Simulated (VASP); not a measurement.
**Co: single point with revPBE**

Co:

```
Co
1.0
     2.36028    0.00000    0.00000
    -1.18014    2.04406    0.00000
     0.00000    0.00000    7.68306
Co
4
Cartesian
  0.0000 0.0000 7.6831
  0.0000 0.0000 3.8415
  0.0000 1.3627 1.9208
  1.1801 0.6814 5.7623
```

This cell differs from its parent crystal: volume scaled by 0.88.

| Item | Value |
| --- | --- |
| Program | VASP 6.6.1 |
| Task | single point |
| Functional | revPBE |
| Potentials or basis | VASP PAW PBE potentials, release 64 (Co) |
| Cutoff | 520 eV |
| k mesh | 16 × 16 × 5 |
| Occupations | fermi-dirac, width 0.1 eV |
| Spin | no spin polarisation |

The pressure is 39.2 GPa and the band gap on the k mesh is zero (band 18 reaches 13.24 eV, above the bottom of band 19 at 12.01 eV).

Stress tensor (GPa, compression positive):
```
39.12  0.00  0.00
 0.00 39.12  0.00
 0.00  0.00 39.50
```

Levels at points of the mesh, in eV from the Fermi level:
```csv
k point,band 13,band 14,band 15,band 16,band 17,band 18,band 19,band 20,band 21,band 22
"(0.00, 0.00, 0.00)",-1.98,-1.89,-1.89,-1.00,-1.00,-0.56,-0.56,-0.24,-0.23,-0.23
"(0.50, 0.00, 0.00)",-1.10,0.37,0.38,0.42,0.45,0.47,0.56,0.57,0.59,1.71
```

Wall time 47 s on 1 thread of Intel(R) Xeon(R) 6975P-C (Granite Rapids) (shared host), peak memory 0.19 GiB.

Caveat: the PAW data sets were made with another functional, which shifts forces and pressure a little; the run has no spin polarisation. Spin polarisation is off, so any magnetic state and its effect on volume and gap are missing.
